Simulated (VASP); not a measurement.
Crystal: Si11Ge5.

```
Ge Si
1.0
    11.01612    0.00000    0.00000
     0.00000   11.01612    0.00000
     0.00000    0.00000   11.01612
Ge Si
20 44
Direct
  0.99954 0.99822 0.99801
  0.99701 0.50094 0.49929
  0.62584 0.12267 0.12625
  0.75015 0.24944 0.00023
  0.74979 0.74998 0.99902
  0.87710 0.87634 0.62343
  0.74735 0.99937 0.25136
  0.74953 0.50108 0.75218
  0.37186 0.12463 0.37341
  0.37572 0.12330 0.87562
  0.37230 0.62451 0.87554
  0.87664 0.12108 0.87440
  0.87212 0.62577 0.87483
  0.00198 0.25072 0.24934
  0.00039 0.24737 0.74807
  0.99988 0.75080 0.25007
  0.00226 0.75161 0.74771
  0.49904 0.25256 0.75289
  0.50033 0.75279 0.24914
  0.62451 0.37587 0.87581
  0.99811 0.00104 0.49868
  0.99787 0.49712 0.00034
  0.49891 0.00002 0.99916
  0.49970 0.99928 0.50097
  0.50214 0.50096 0.00057
  0.49989 0.50140 0.50076
  0.12210 0.12738 0.12650
  0.12719 0.12471 0.62862
  0.12441 0.62150 0.12058
  0.12544 0.62677 0.62763
  0.62203 0.12197 0.62399
  0.62652 0.62525 0.12421
  0.62335 0.62708 0.62628
  0.25339 0.24869 0.99882
  0.25094 0.25098 0.49959
  0.24755 0.74919 0.00286
  0.25225 0.74846 0.49981
  0.74720 0.25167 0.49669
  0.75256 0.75277 0.49797
  0.37389 0.37578 0.12170
  0.37548 0.37394 0.62283
  0.37495 0.87370 0.12476
  0.37216 0.87587 0.62543
  0.87369 0.37416 0.12745
  0.87490 0.37709 0.62621
  0.87231 0.87225 0.12448
  0.24824 0.00326 0.24847
  0.24834 0.99779 0.74762
  0.25109 0.49901 0.25203
  0.25037 0.49849 0.74729
  0.75233 0.99969 0.75061
  0.74989 0.49814 0.24852
  0.37691 0.62259 0.37315
  0.87714 0.12540 0.37801
  0.88136 0.62506 0.37563
  0.50036 0.25086 0.25035
  0.50024 0.75053 0.75094
  0.12865 0.37525 0.37372
  0.12552 0.37308 0.87482
  0.12382 0.87614 0.37815
  0.12324 0.87350 0.87355
  0.62520 0.37492 0.37638
  0.62638 0.87792 0.37595
  0.62652 0.87217 0.87749
```

```yaml
Program: VASP 6.6.1
Task: relaxation of volume and atoms at fixed shape
Functional: PBEsol
Potentials_or_basis: VASP PAW PBE potentials, release 64 (Ge_d, Si)
Cutoff: 600 eV
k_mesh: 1 × 1 × 1, shifted
Occupations: fermi-dirac, width 0.05 eV
Spin: no spin polarisation
```

At the start: pressure -0.2 GPa; volume 20.89 Å³/atom.

Problem. Where does the relaxation end?

Solution. Over 10 steps the energy falls by 14.6 meV/atom and the volume is 20.81 Å³/atom (-0.4 %); space group P1 (No. 1, to 0.1 Å) before and after.

The path:
```tsv
step	energy change (eV)	largest force (eV/Å)	pressure (GPa)	volume (Å³)
1	0.0000	1.5109	-0.19	1336.86
2	-0.7873	0.3819	-0.03	1332.01
3	-0.7965	0.3588	0.01	1331.43
4	-0.8825	0.2027	0.01	1331.25
5	-0.9008	0.1839	0.03	1331.12
6	-0.9241	0.1084	-0.02	1331.82
7	-0.9279	0.0950	-0.05	1332.23
8	-0.9341	0.0445	0.04	1330.94
9	-0.9343	0.0441	0.05	1330.65
10	-0.9367	0.0298	-0.04	1332.08
```

Final structure:
```
Ge Si
1.0
    11.00297    0.00000    0.00000
     0.00000   11.00297    0.00000
     0.00000    0.00000   11.00297
Ge Si
20 44
Direct
  0.00294 0.99760 0.00147
  0.00032 0.50018 0.49881
  0.62067 0.12401 0.12691
  0.75150 0.25158 0.00261
  0.74750 0.75086 0.00151
  0.87387 0.87646 0.62186
  0.75150 0.99885 0.25498
  0.74881 0.50120 0.74508
  0.37528 0.12493 0.37520
  0.37185 0.12237 0.87548
  0.37497 0.62547 0.87483
  0.87392 0.12231 0.87252
  0.87826 0.62303 0.87640
  0.00146 0.25098 0.25136
  0.00232 0.25097 0.74702
  0.00126 0.74842 0.25076
  0.00512 0.75047 0.74890
  0.49835 0.24958 0.74596
  0.49879 0.75032 0.25110
  0.62206 0.37755 0.87655
  0.00276 0.00249 0.49818
  0.00326 0.49734 0.00234
  0.49750 0.99595 0.99987
  0.50036 0.99817 0.50164
  0.49803 0.50104 0.00424
  0.49902 0.50088 0.49900
  0.12743 0.12583 0.12563
  0.12794 0.12363 0.62277
  0.12731 0.62242 0.12450
  0.12914 0.62440 0.62361
  0.62531 0.12350 0.62219
  0.62393 0.62236 0.12728
  0.62206 0.62785 0.62171
  0.24946 0.25127 0.00178
  0.24966 0.25140 0.50066
  0.24885 0.74982 0.00133
  0.25160 0.74973 0.49929
  0.74881 0.24930 0.49909
  0.74798 0.74833 0.49789
  0.37402 0.37564 0.12593
  0.37332 0.37710 0.62219
  0.37215 0.87455 0.12408
  0.37487 0.87431 0.62434
  0.87637 0.37824 0.12736
  0.87331 0.37315 0.62156
  0.87537 0.87444 0.12691
  0.24929 0.99915 0.24839
  0.24886 0.99714 0.74744
  0.25100 0.49990 0.25015
  0.24972 0.49850 0.74879
  0.74524 0.99925 0.74832
  0.74953 0.49989 0.25098
  0.37343 0.62351 0.37552
  0.87646 0.12674 0.37842
  0.87183 0.62471 0.37462
  0.49876 0.25424 0.25106
  0.49993 0.75152 0.74774
  0.12880 0.37573 0.37495
  0.12709 0.37551 0.87621
  0.12723 0.87607 0.37610
  0.12946 0.87416 0.87525
  0.62479 0.37582 0.37557
  0.62397 0.87417 0.37898
  0.62191 0.87560 0.87300
```

Caveat: the PAW data sets were made with another functional, which shifts forces and pressure a little.

Cost: the PBEsol cell relaxation behind this (64 atoms in its input) took 29 min of wall time on one NVIDIA H100 GPU, with one MPI rank of AMD EPYC 7R13 (Zen 3). Launch command: `mpirun -np 1 vasp_std > vasp.out`. The host and GPU were shared with other jobs, which can slow a run.
